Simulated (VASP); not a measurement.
Wanted: the native input for a VASP 6.6.1 run.

```yaml
Task: single point
Functional: PBE
Potentials_or_basis: VASP PAW PBE potentials, release 64 (B, As)
Cutoff: 500 eV
k_mesh: 6 × 6 × 2
Occupations: gaussian, width 0.2 eV
Spin: no spin polarisation
Dipole_correction: no
Further_INCAR_settings: ALGO = Normal; EDIFF = 1e-06; NBANDS = 24
```

The structure of B3As4 lies in POSCAR:

```
B3As4
1.0
    3.4074427814      0.0000000000      0.0000000000
   -1.7037213907      2.9509320106      0.0000000000
    0.0000000000      0.0000000000     10.5490817590
B As
3 4
Direct
    0.0000000000      1.0000000000      0.0827354155
    0.0000000000      0.0000000000      0.9172645845
    0.0000000000      0.0000000000      0.5000000000
    0.3333333333      0.6666666667      0.3897792559
    0.6666666667      0.3333333333      0.6102207441
    0.6666666667      0.3333333333      0.8514078359
    0.3333333333      0.6666666667      0.1485921641
```

These files were run (other wordings do the same):

INCAR

```
PREC = Accurate
ENCUT = 500
EDIFF = 1E-6
ISMEAR = 0
SIGMA = 0.2
LREAL = False
LASPH = True
NELM = 120
ALGO = Normal
ISIF = 2
LWAVE = False
LCHARG = False
GGA = PE
NBANDS = 24
GGA_COMPAT = False
```

KPOINTS

```
Automatic mesh
0
Gamma
  6 6 2
```

Potentials or basis: VASP PAW PBE potentials, release 64 (B, As).

Launch:

```sh
$ cat potpaw_PBE.64/B/POTCAR potpaw_PBE.64/As/POTCAR > POTCAR
$ mpirun -np 1 vasp_std > vasp.out
```

It gave:

The pressure is 0.1 GPa and the largest force is 0.070 eV/Å. The band gap on the k mesh is zero (an odd number of electrons rules out a gap without spin polarisation).

Caveat: an odd number of electrons without spin polarisation forces a metal; a magnetic or distorted state may lie lower.

Run time: 58 s on 1 thread of Intel Xeon 8481C, with other jobs on the host, peak memory 0.24 GiB.
